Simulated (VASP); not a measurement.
Set up this calculation in VASP 6.6.1, as the native input.

| Item | Value |
| --- | --- |
| Task | single point |
| Functional | PBE |
| Potentials or basis | VASP PAW PBE potentials, release 64 (Li_sv, H) |
| Cutoff | 750 eV |
| k mesh | 6 × 6 × 6 |
| Occupations | gaussian, width 0.1 eV |
| Spin | no spin polarisation |
| Dipole correction | no |
| Further INCAR settings | ALGO = Normal; EDIFF = 1e-06; NBANDS = 9 |

The structure of LiH lies in POSCAR:

```
LiH
1.0
    2.7636204458      0.0000000000      0.0000000000
    0.0000000000      2.7636204458      0.0000000000
    0.0000000000      0.0000000000      2.7636204458
Li H
1 1
Direct
    0.0000000000      0.0000000000      0.0000000000
    0.5000000000      0.5000000000      0.5000000000
```

This cell differs from its parent crystal: Cs replaced by Li, lengths x 0.747, strained.

The input as run:

INCAR

```
SYSTEM = LiH
ALGO = Normal
EDIFF = 1E-6
ENCUT = 750
GGA = PE
GGA_COMPAT = .FALSE.
ISIF = 2
ISMEAR = 0
LASPH = .TRUE.
LCHARG = .TRUE.
LELF = .TRUE.
LREAL = .FALSE.
LVHAR = .TRUE.
LWAVE = .FALSE.
NBANDS = 9
NELM = 120
PREC = Accurate
SIGMA = 0.1
```

KPOINTS

```
k-points
0
G
  6 6 6
  0 0 0
```

Potentials or basis: VASP PAW PBE potentials, release 64 (Li_sv, H).

Command:

```sh
$ cat potpaw_PBE.64/Li_sv/POTCAR potpaw_PBE.64/H/POTCAR > POTCAR
$ mpirun -np 1 vasp_std > vasp.out
```

Results of the run:

| Property | Result |
| --- | --- |
| Pressure | -6.4 GPa |
| Band gap on the k mesh | 0.81 eV (least direct gap 3.97 eV) |

Caveat: the cell differs from its parent crystal (Cs replaced by Li, lengths x 0.747, strained); the cell stands under tension.

It took 8.6 s on 1 thread of Intel(R) Xeon(R) Platinum 8259CL CPU @ 2.50GHz (Skylake/Cascade Lake) (shared host), peak memory 0.14 GiB.
